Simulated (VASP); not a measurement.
# Y3Mg (P1) in VASP: notebook

The runs below take Y3Mg through single point, with LDA.

All numbers are computed with VASP 6.6.1; they aren't measurements. Logs are shortened: lines on timing, memory, paths and dates and some standing lists are left out, and cuts for length are marked.

## (1) The cell of the first run

The typed cell holds 4 atoms: a = 4.946 Å, b = 4.946 Å, c = 4.946 Å, α = 90.00°, β = 90.00°, γ = 90.00°.

## (2) Single point, LDA

The input, INCAR:

```
  PREC = Accurate
  ENCUT = 600
  EDIFF = 1E-6
  ISMEAR = -1
  SIGMA = 0.1
  LREAL = False
  LASPH = True
  NELM = 120
  ALGO = Normal
  ISIF = 2
  LWAVE = False
  LCHARG = False
  GGA = CA
  NBANDS = 26
  GGA_COMPAT = False
```

The input, KPOINTS:

```
Automatic mesh
0
Gamma
  3 3 3
```

The input, POSCAR:

```
Y3Mg
1.0
    4.9459100000      0.0000000000      0.0000000000
    0.0000000000      4.9459100000      0.0000000000
    0.0000000000      0.0000000000      4.9459100000
Y Mg
3 1
Direct
    0.5085300000      0.4974000000      0.0001200000
    0.4932200000      0.0075500000      0.4962800000
    0.9921200000      0.4979300000      0.4950000000
    0.9994200000      0.9929000000      0.9949900000
```

Potentials or basis: VASP PAW LDA potentials, release 64 (Y_sv, Mg).

Started as:

```
> cat potpaw_LDA.64/Y_sv/POTCAR potpaw_LDA.64/Mg/POTCAR > POTCAR
> mpirun -np 1 vasp_std > vasp.out
```

OUTCAR:

```text
PREC = Accurate
   ENCUT = 600
   EDIFF = 1E-6
   ISMEAR = -1
   LREAL = False
   LASPH = True
   NELM = 120
   ISIF = 2
   GGA = CA

 ion  position               nearest neighbor table
   1  0.509  0.497  0.000-   3 3.42   2 3.45   4 3.45   3 3.46   2 3.48   4 3.48   4 3.51   2 3.52
                             3 3.54   4 3.55   2 3.55   3 3.57
   2  0.493  0.008  0.496-   1 3.45   3 3.46   3 3.47   4 3.47   1 3.48   4 3.48   4 3.52   1 3.52
                             4 3.52   3 3.53   3 3.53   1 3.55
   3  0.992  0.498  0.495-   1 3.42   1 3.46   2 3.46   2 3.47   4 3.48   4 3.48   4 3.52   4 3.52
                             2 3.53   2 3.53   1 3.54   1 3.57
   4  0.999  0.993  0.995-   1 3.45   2 3.47   3 3.48   3 3.48   2 3.48   1 3.48   1 3.51   3 3.52
                             3 3.52   2 3.52   2 3.52   1 3.55

  LATTYP: Found a simple cubic cell.
 ALAT       =     4.9459100000

  Lattice vectors:

 A1 = (   4.9459100000,   0.0000000000,   0.0000000000)
 A2 = (   0.0000000000,   4.9459100000,   0.0000000000)
 A3 = (   0.0000000000,   0.0000000000,   4.9459100000)

Analysis of symmetry for initial positions (statically):
=====================================================================
 Subroutine PRICEL returns:
 Original cell was already a primitive cell.

 Routine SETGRP: Setting up the symmetry group for a
 simple cubic supercell.

 Subroutine GETGRP returns: Found  1 space group operations
 (whereof  1 operations were pure point group operations)
 out of a pool of 48 trial point group operations.

The static configuration has the point symmetry C_1 .

Analysis of symmetry for dynamics (positions and initial velocities):
=====================================================================
 Subroutine PRICEL returns:
 Original cell was already a primitive cell.

 Routine SETGRP: Setting up the symmetry group for a
 simple cubic supercell.

 Subroutine GETGRP returns: Found  1 space group operations
 (whereof  1 operations were pure point group operations)
 out of a pool of 48 trial point group operations.

The dynamic configuration has the point symmetry C_1 .

 Subroutine INISYM returns: Found  1 space group operations
 (whereof  1 operations are pure point group operations),
 and found     1 'primitive' translations

----------------------------------------------------------------------------------------

[... 82 lines left out ...]
   LASPH  =      T    aspherical Exc in radial PAW
   ENCUT  =  600.0 eV  44.10 Ry    6.64 a.u.   9.88  9.88  9.88*2*pi/ulx,y,z
   NELM   =    120;   NELMIN=  2; NELMDL= -5     # of ELM steps
   EDIFF  = 0.1E-05   stopping-criterion for ELM
   LREAL  =      F    real-space projection
   EDIFFG = 0.1E-04   stopping-criterion for IOM
   NSW    =      0    number of steps for IOM
   IBRION =     -1    ionic relax: 0-MD 1-quasi-New 2-CG
   NFREE  =      0    steps in history (QN), initial steepest desc. (CG)
   ISIF   =      2    stress and relaxation
   ISYM   =      2    0-nonsym 1-usesym 2-fastsym
   POTIM  = 0.5000    time-step for ionic-motion
   TEBEG  =    0.0;   TEEND  =   0.0 temperature during run
   PSTRESS=    0.0 pullay stress
   NELECT =      35.0000    total number of electrons
   NUPDOWN=      -1.0000    fix difference up-down
   EMIN   =  10.00;   EMAX   =-10.00  energy-range for DOS
   EFERMI =   0.00;   METHOD = LEGACY
   ISMEAR =    -1;   SIGMA  =   0.10  broadening in eV -4-tet -1-fermi 0-gaus
   EFERMI_NEDOS =   21; number of points for ismear=-14 and -15
   IALGO  =     38    algorithm
   IMIX   =      4    mixing-type and parameters
     AMIX     =   0.40;   BMIX     =  1.00
     AMIX_MAG =   1.60;   BMIX_MAG =  1.00
  volume/ion in A,a.u.               =      30.25       204.12
  Fermi-wavevector in a.u.,A,eV,Ry     =   1.082725  2.046053 15.950006  1.172292
  Thomas-Fermi vector in A             =   2.218773
   LORBIT       =      0    0 simple, 1 ext, 2 COOP (PROOUT), +10 PAW based schemes
   GGA     = CA    functional components
   LHFCALC =     F    Hartree Fock is set to
   AEXX    =    0.0000 exact exchange contribution
   IVDW    =     0    specifies the selected vdW correction
   LEPSILON=     F    determine dielectric tensor
   LRPA    =     F    only Hartree local field effects (RPA)
 non-spin polarized calculation
  energy-cutoff  :      600.00
  volume of cell :      120.99
 maximum number of plane-waves:      4052
   NGX = 19   NGY = 19   NGZ = 19

 number of electron      35.0000001 magnetization

 Free energy of the ion-electron system (eV)
  ---------------------------------------------------
  ext. energy  EPLUGINS =         0.00000000
  ---------------------------------------------------
  free energy    TOTEN  =       -22.61818233 eV

  energy without entropy =      -22.34121954  energy(sigma->0) =      -22.47970093

 E-fermi :   2.6690     XC(G=0):  -9.4647

 val. band max:        2.6557714797   @ k =   0.0000   0.3333   0.0000
 cond. band min:       2.6752852880   @ k =   0.0000   0.0000   0.3333
 fundamental gap:      0.0195138083
 Fermi energy:         2.6689622433

 k-point     1 :       0.0000    0.0000    0.0000
  band No.  band energies     occupation
      1     -39.7657      2.00000
      2     -39.6755      2.00000
      3     -39.6737      2.00000
      4     -20.0933      2.00000
      5     -20.0903      2.00000
      6     -20.0891      2.00000
[... 395 lines left out ...]
     25       5.5903      0.00000
     26       5.6346      0.00000

------------------------ aborting loop because EDIFF is reached ----------------------------------------

  FORCE on cell =-STRESS in cart. coord.  units (eV):
  Direction    XX          YY          ZZ          XY          YZ          ZX
  --------------------------------------------------------------------------------------
  -------------------------------------------------------------------------------------
  Total       -2.8556244     -2.8596627     -2.8153275      0.0121993     -0.0081883      0.0162893
  in kB      -37.8157774    -37.8692552    -37.2821444      0.1615498     -0.1084337      0.2157118
  external PRESSURE =     -37.6557257 kB  Pullay stress =       0.0000000 kB

 VOLUME and BASIS-vectors are now :
 -----------------------------------------------------------------------------
  energy-cutoff  :      600.00
  volume of cell :      120.99
      direct lattice vectors                 reciprocal lattice vectors
     4.945910000  0.000000000  0.000000000     0.202187262  0.000000000  0.000000000
     0.000000000  4.945910000  0.000000000     0.000000000  0.202187262  0.000000000
     0.000000000  0.000000000  4.945910000     0.000000000  0.000000000  0.202187262

 POSITION                                       TOTAL-FORCE (eV/Angst)
 -----------------------------------------------------------------------------------
      2.51514      2.46010      0.00059        -0.179660      0.080798     -0.109159
      2.43942      0.03734      2.45456         0.002315     -0.254971      0.033110
      4.90694      2.46272      2.44823         0.199566      0.075120      0.048603
      4.94304      4.91079      4.92113        -0.022221      0.099052      0.027446
 -----------------------------------------------------------------------------------
    total drift:                                0.000085     -0.000142     -0.000126

  FREE ENERGIE OF THE ION-ELECTRON SYSTEM (eV)
  ---------------------------------------------------
  free  energy   TOTEN  =       -22.6181823252 eV

  energy  without entropy=      -22.3412195362  energy(sigma->0) =      -22.47970093
```

Wall time 52 s (1 thread of Intel Xeon 8481C, shared host); peak memory 0.23 GiB.

What came out:

- Free energy: -22.6182 eV
- Pressure: -3.8 GPa
- Largest force: 0.257 eV/Å
- Band gap on the k mesh: zero (an odd number of electrons rules out a gap without spin polarisation)

Forces in eV/Å, atoms in the order of the input:
```
Y   -0.180  0.081 -0.109
Y    0.002 -0.255  0.033
Y    0.200  0.075  0.049
Mg  -0.022  0.099  0.027
```

Caveat: the k points lie up to 0.42 Å⁻¹ apart, too coarse for converged energies and pressures of a metal.

## (3) Single point, LDA

The input, INCAR:

```
SYSTEM = Y3Mg
ALGO = Normal ; EDIFF = 1E-6
ENCUT = 600 ; GGA = CA
GGA_COMPAT = .False. ; ISIF = 2
ISMEAR = -1 ; LASPH = .True.
LCHARG = .True. ; LELF = .True.
LREAL = .False. ; LVHAR = .True.
LWAVE = .False. ; NBANDS = 26
NELM = 120 ; PREC = Accurate
SIGMA = 0.1
```

The input, KPOINTS:

```
k-points
0
Gamma
  3 3 3
  0 0 0
```

POSCAR is that of step 2.

Potentials or basis: VASP PAW LDA potentials, release 64 (Y_sv, Mg).

Started as:

```
> cat potpaw_LDA.64/Y_sv/POTCAR potpaw_LDA.64/Mg/POTCAR > POTCAR
> mpirun -np 1 vasp_std > vasp.out
```

OUTCAR:

```text
SYSTEM = Y3Mg
   EDIFF = 1E-6
   ENCUT = 600
   GGA = CA
   ISIF = 2
   ISMEAR = -1
   LASPH = .True.
   LREAL = .False.
   NELM = 120
   PREC = Accurate

 ion  position               nearest neighbor table
   1  0.509  0.497  0.000-   3 3.42   2 3.45   4 3.45   3 3.46   2 3.48   4 3.48   4 3.51   2 3.52
                             3 3.54   4 3.55   2 3.55   3 3.57
   2  0.493  0.008  0.496-   1 3.45   3 3.46   3 3.47   4 3.47   1 3.48   4 3.48   4 3.52   1 3.52
                             4 3.52   3 3.53   3 3.53   1 3.55
   3  0.992  0.498  0.495-   1 3.42   1 3.46   2 3.46   2 3.47   4 3.48   4 3.48   4 3.52   4 3.52
                             2 3.53   2 3.53   1 3.54   1 3.57
   4  0.999  0.993  0.995-   1 3.45   2 3.47   3 3.48   3 3.48   2 3.48   1 3.48   1 3.51   3 3.52
[... 596 lines left out ...]
  Total       -2.8556244     -2.8596627     -2.8153275      0.0121993     -0.0081883      0.0162893
  in kB      -37.8157774    -37.8692552    -37.2821444      0.1615498     -0.1084337      0.2157118
  external PRESSURE =     -37.6557257 kB  Pullay stress =       0.0000000 kB

 VOLUME and BASIS-vectors are now :
 -----------------------------------------------------------------------------
  energy-cutoff  :      600.00
  volume of cell :      120.99
      direct lattice vectors                 reciprocal lattice vectors
     4.945910000  0.000000000  0.000000000     0.202187262  0.000000000  0.000000000
     0.000000000  4.945910000  0.000000000     0.000000000  0.202187262  0.000000000
     0.000000000  0.000000000  4.945910000     0.000000000  0.000000000  0.202187262

 POSITION                                       TOTAL-FORCE (eV/Angst)
 -----------------------------------------------------------------------------------
      2.51514      2.46010      0.00059        -0.179660      0.080798     -0.109159
      2.43942      0.03734      2.45456         0.002315     -0.254971      0.033110
      4.90694      2.46272      2.44823         0.199566      0.075120      0.048603
      4.94304      4.91079      4.92113        -0.022221      0.099052      0.027446
 -----------------------------------------------------------------------------------
    total drift:                                0.000085     -0.000142     -0.000126

  FREE ENERGIE OF THE ION-ELECTRON SYSTEM (eV)
  ---------------------------------------------------
  free  energy   TOTEN  =       -22.6181823252 eV

  energy  without entropy=      -22.3412195362  energy(sigma->0) =      -22.47970093
```

It took 60 s on 1 thread of Intel Xeon 8481C, shared host; peak memory 0.23 GiB.

Results:

```yaml
Free_energy: -22.6182 eV
Pressure: -3.8 GPa
Largest_force: 0.257 eV/Å
Band_gap_on_the_k_mesh: zero (an odd number of electrons rules out a gap without spin polarisation)
```

Forces in eV/Å, atoms in the order of the input:
```
Y   -0.180  0.081 -0.109
Y    0.002 -0.255  0.033
Y    0.200  0.075  0.049
Mg  -0.022  0.099  0.027
```

Caveat: the k points lie up to 0.42 Å⁻¹ apart, too coarse for converged energies and pressures of a metal.
